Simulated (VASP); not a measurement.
Crystal: LiTa.

```
CELL_PARAMETERS angstrom
3.40500 0.00000 0.00000
0.00000 3.40500 0.00000
0.00000 0.00000 3.40500
ATOMIC_POSITIONS crystal
Ta 0.00000 0.00000 0.00000
Li 0.50000 0.50000 0.50000
```

| Property | Result |
| --- | --- |
| Program | VASP 6.6.1 |
| Task | relaxation of volume and atoms at fixed shape |
| Functional | PBE |
| Potentials or basis | VASP PAW PBE potentials, release 64 (Ta_pv, Li_sv) |
| Cutoff | 600 eV |
| k mesh | 12 × 12 × 12 |
| Occupations | fermi-dirac, width 0.1 eV |
| Spin | no spin polarisation |

At the start: pressure -16.3 GPa; volume 19.74 Å³/atom.

Problem. How do energy, volume and symmetry change on relaxing?

Solution. Over 3 steps the energy falls by 303.3 meV/atom and the volume is 15.02 Å³/atom (-23.9 %); space group Pm-3m (No. 221, to 0.1 Å) before and after.

The path:
| step | energy change (eV) | largest force (eV/Å) | pressure (GPa) | volume (Å³) |
| --- | --- | --- | --- | --- |
| 1 | 0.0000 | 0.0000 | -16.35 | 39.48 |
| 2 | -0.5943 | 0.0000 | 3.94 | 29.05 |
| 3 | -0.6066 | 0.0000 | 0.11 | 30.05 |

Final structure:
```xyz
2
Lattice="3.1089 0.0000 0.0000 0.0000 3.1089 0.0000 0.0000 0.0000 3.1089" Properties=species:S:1:pos:R:3 pbc="T T T"
Ta    0.0000    0.0000    0.0000
Li    1.5545    1.5545    1.5545
```

Caveat: the cutoff is under 1.25 times the usual one of these potentials, so pressure, stress and relaxed cells hold a basis-set (Pulay) error; the volume moved by over 15 % at a fixed basis, so the end points are rough.

The PBE cell relaxation behind this (2 atoms in its input) took 90 s (wall time) on one MPI rank of virtual AMD Turin. The command was `mpirun -np 1 vasp_std > vasp.out`. The host was shared, so the time is rough.
